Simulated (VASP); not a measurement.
Input of a VASP 6.6.1 run:

Contents of INCAR:

```
SYSTEM = Ga
PREC     = Accurate       ! precision mode
ENCUT    = 520            ! plane-wave cutoff, eV
EDIFF    = 1E-6           ! SCF threshold, eV
ISMEAR   = 0              ! smearing method
SIGMA    = 0.1            ! smearing width, eV
LREAL    = .False.        ! projectors in reciprocal space
LASPH    = .True.         ! aspherical terms in the spheres
NELM     = 100            ! most SCF steps
ALGO     = Fast           ! electronic algorithm
ISIF     = 2              ! what is computed and relaxed
LWAVE    = .False.        ! write WAVECAR
LCHARG   = .False.        ! write CHGCAR
GGA      = PE             ! functional
NBANDS   = 20             ! bands
```

Contents of KPOINTS:

```
regular mesh
0
Gamma
  6 6 4
  0 0 0
```

File POSCAR:

```
Ga
1.0
    2.9706308100      0.0000000000      0.0000000000
   -1.4853154000      2.5726417500      0.0000000000
    0.0000000000      0.0000000000      4.8527394800
Ga
2
Direct
    0.6666666700      0.3333333300      0.2598609900
    0.3333333300      0.6666666700      0.7401390100
```

Potentials or basis: VASP PAW PBE potentials, release 64 (Ga_d).

The run is started by

```sh
$ cat potpaw_PBE.64/Ga_d/POTCAR > POTCAR
$ mpirun -np 1 vasp_std > vasp.out
```

(1) Predict the band gap on the k mesh.

(2) What does it give for the largest force?

(3) What does it give for the pressure?

## Answers

(1) zero (bands 13 and 14 overlap by 6.84 eV).

(2) 0.347 eV/Å.

(3) 1.3 GPa.

Caveat: the k points lie up to 0.41 Å⁻¹ apart, too coarse for converged energies and pressures of a metal.

Cost: the PBE single point behind this (2 atoms in its input) took 11 s (wall time) on one MPI rank of Intel Xeon Platinum 8488C (Sapphire Rapids). The host was shared with other jobs, which can slow a run.
